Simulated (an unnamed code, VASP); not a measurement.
# ZrB in VASP and in the unnamed code

The input POSCAR:

```
ZrB
1.0
    0.0000000000      2.3555956139      2.3555956139
    2.3555956139      0.0000000000      2.3555956139
    2.3555956139      2.3555956139      0.0000000000
Zr B
1 1
Direct
    0.0000000000      0.0000000000      0.0000000000
    0.5000000000      0.5000000000      0.5000000000
```

The input INCAR.step1:

```
SYSTEM = ZrB
PREC     = Accurate       ! precision mode
ENCUT    = 520            ! plane-wave cutoff, eV
EDIFF    = 1E-5           ! SCF threshold, eV
ISMEAR   = -1             ! smearing method
SIGMA    = 0.05           ! smearing width, eV
LREAL    = .FALSE.        ! projectors in reciprocal space
LASPH    = .TRUE.         ! aspherical terms in the spheres
NELM     = 60             ! most SCF steps
ALGO     = Normal         ! electronic algorithm
ISIF     = 2              ! what is computed and relaxed
LWAVE    = .TRUE.         ! write WAVECAR
NBANDS   = 14             ! bands
GGA      = PE             ! functional
```

INCAR.step2

```
SYSTEM = ZrB
PREC     = Accurate       ! precision mode
ENCUT    = 520            ! plane-wave cutoff, eV
EDIFF    = 1E-7           ! SCF threshold, eV
ISMEAR   = -1             ! smearing method
SIGMA    = 0.05           ! smearing width, eV
LREAL    = .FALSE.        ! projectors in reciprocal space
LASPH    = .TRUE.         ! aspherical terms in the spheres
NELM     = 60             ! most SCF steps
ALGO     = Normal         ! electronic algorithm
ISIF     = 2              ! what is computed and relaxed
LWAVE    = .FALSE.        ! write WAVECAR
LCHARG   = .TRUE.         ! write CHGCAR
GGA      = PE             ! functional
LHFCALC  = .TRUE.         ! exact exchange
AEXX     = 0.25           ! exact-exchange fraction
PRECFOCK = Normal       
LELF     = .TRUE.         ! ELF
LVHAR    = .TRUE.       
NBANDS   = 14             ! bands
ISTART   = 1
```

File KPOINTS:

```
Automatic mesh
0
G
  6 6 6
  0 0 0
```

Contents of input.yaml:

```yaml
crystal:
  lattice:
    - [0.0, 2.3555956139, 2.3555956139]
    - [2.3555956139, 0.0, 2.3555956139]
    - [2.3555956139, 2.3555956139, 0.0]
  atoms:
    - { symbol: Zr, position: [0.0, 0.0, 0.0] }
    - { symbol: B, position: [0.5, 0.5, 0.5] }
hamiltonian:
  xc: pbe0
  pseudopotentials: { kind: paw }
kpoints:
  mp_grid: { grid: [6, 6, 6] }
scf:
  occupations: { method: fermi_dirac, width: 0.05 }
output:
  forces: true
  stress: true
  eigenvalues: true
```

Alike in both runs: task single point; functional PBE0; k mesh 6 × 6 × 6; occupations fermi-dirac, width 0.05 eV; no spin polarisation.

|  | VASP | unnamed code |
| --- | --- | --- |
| version | VASP 6.6.1 | unnamed code |
| potentials or method | VASP PAW PBE potentials, release 64 (Zr_sv, B) | unnamed-code PAW |
| plane-wave cutoff (eV) | 520 | 420 |
| valence electrons in the cell | 15 | 15 |

The unnamed code gave:

```
gap on the k mesh at the Fermi level (eV) : none
pressure (GPa)                            : 23.5
```

**Question.** What did VASP give for the same quantities?

**Answer.** gap on the k mesh at the Fermi level (eV): none; pressure (GPa): 23.1.

A gap of «none» marks a metal or a gap that the smearing closes.

The k mesh is coarse, so the values compare programs but aren't converged.

Time and hardware:

|  | VASP | unnamed code |
| --- | --- | --- |
| wall time | not given | 14 s |
| run on | 1 core | 2 threads |
| processor | AMD EPYC 7R43 (Zen 3) | Arm Neoverse V1 |
| launch command | `mpirun -np 1 vasp_std > vasp.out` | `dft run input.yaml --threads 2 --pin off --max-ram 5632MiB --backend cpu --events-out ev --progress --plain --runs-dir out` |

Each run was timed once on a host shared with other jobs, which can slow it. A time includes anything else that the run computed. The unnamed code was a development build.
